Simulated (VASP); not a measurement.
The system is ZnO.

```
CELL_PARAMETERS angstrom
3.24931 0.00000 0.00000
-1.62465 2.81398 0.00000
0.00000 0.00000 5.20571
ATOMIC_POSITIONS crystal
Zn 0.33333 0.66667 0.50000
Zn 0.66667 0.33333 0.00000
O 0.66667 0.33333 0.37901
O 0.33333 0.66667 0.87901
```

| Item | Value |
| --- | --- |
| Program | VASP 6.6.1 |
| Task | relaxation of cell and atoms |
| Functional | PBE |
| Potentials or basis | VASP PAW PBE potentials, release 64 (Zn, O) |
| Cutoff | 600 eV |
| k mesh | 7 × 7 × 4 |
| Occupations | fermi-dirac, width 0.1 eV |
| Spin | no spin polarisation |

At the start: pressure 5.8 GPa; volume 11.90 Å³/atom.

Problem. How do energy, volume and symmetry change on relaxing?

Solution. Over 5 steps the energy falls by 8.9 meV/atom and the volume is 12.39 Å³/atom (+4.2 %); space group P6_3mc (No. 186, to 0.1 Å) before and after.

The path:
| step | energy change (eV) | largest force (eV/Å) | pressure (GPa) | volume (Å³) |
| --- | --- | --- | --- | --- |
| 1 | 0.0000 | 0.0742 | 5.81 | 47.60 |
| 2 | -0.0272 | 0.0271 | -2.53 | 50.63 |
| 3 | -0.0356 | 0.0013 | 0.01 | 49.59 |
| 4 | -0.0356 | 0.0023 | -0.11 | 49.63 |
| 5 | -0.0357 | 0.0095 | 0.05 | 49.58 |

Final structure:
```
Zn O
1.0
     3.28790    0.00000    0.00000
    -1.64395    2.84740    0.00000
     0.00000    0.00000    5.29536
Zn O
2 2
Direct
  0.33333 0.66667 0.49955
  0.66667 0.33333 0.99955
  0.66667 0.33333 0.37946
  0.33333 0.66667 0.87946
```

The PBE cell relaxation behind this (4 atoms in its input) took 2.5 min of wall time on one MPI rank of Intel Xeon 8481C. Launch command: `mpirun -np 1 vasp_std > vasp.out`. The host was shared with other jobs.
